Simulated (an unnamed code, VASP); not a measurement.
**Two plane-wave programs on MgF2**

```
CELL_PARAMETERS angstrom
4.86972 0.00000 0.00000
0.00000 4.86972 0.00000
0.00000 0.00000 4.86972
ATOMIC_POSITIONS crystal
Mg 0.00000 0.50000 0.50000
Mg 0.50000 0.50000 0.00000
Mg 0.50000 0.00000 0.50000
Mg 0.00000 0.00000 0.00000
F 0.34090 0.15910 0.84090
F 0.15910 0.84090 0.34090
F 0.84090 0.34090 0.15910
F 0.65910 0.65910 0.65910
F 0.34090 0.34090 0.34090
F 0.15910 0.65910 0.84090
F 0.84090 0.15910 0.65910
F 0.65910 0.84090 0.15910
```

Alike in both runs: functional LDA; k mesh 6 × 6 × 6; occupations gaussian, width 0.02 eV; no spin polarisation.

The unnamed code relaxed the structure, and its values are those at the end. VASP's run is a single point on that final structure, the one shown.

|  | VASP | unnamed code |
| --- | --- | --- |
| version | VASP 6.6.1 | unnamed code |
| potentials or method | VASP PAW LDA potentials, release 64 (Mg_sv, F), cutoff 750 eV | scalar-relativistic, plane waves, PAW |
| valence electrons in the cell | 96 | 96 |

VASP gave:

| Quantity | Value |
| --- | --- |
| gap on the k mesh at the Fermi level (eV) | 7.08 |
| least direct gap on the mesh (eV) | 7.08 |
| pressure (GPa) | -0.3 |

Q: Which values does the unnamed code return?

A: gap on the k mesh at the Fermi level (eV): 7.09; least direct gap on the mesh (eV): 7.09; pressure (GPa): 0.0.

The unnamed code warns that its potentials were made for another functional, while VASP's fit it. LDA's correlation is that of Perdew and Zunger in VASP and of Perdew and Wang (1992) in the unnamed code.

Time and hardware:

- unnamed code: 1.6 s of wall time on 8 threads of an Intel Xeon 6975P-C (Granite Rapids), started by `dft run input.yaml --threads 8 --pin off --max-ram 22528MiB --backend cpu --events-out ev --progress --plain --runs-dir out`.

Each time is that of a single run on a shared host, so it is rough. The unnamed code's time covers its whole relaxation, of 2 steps. The unnamed code was a development build.
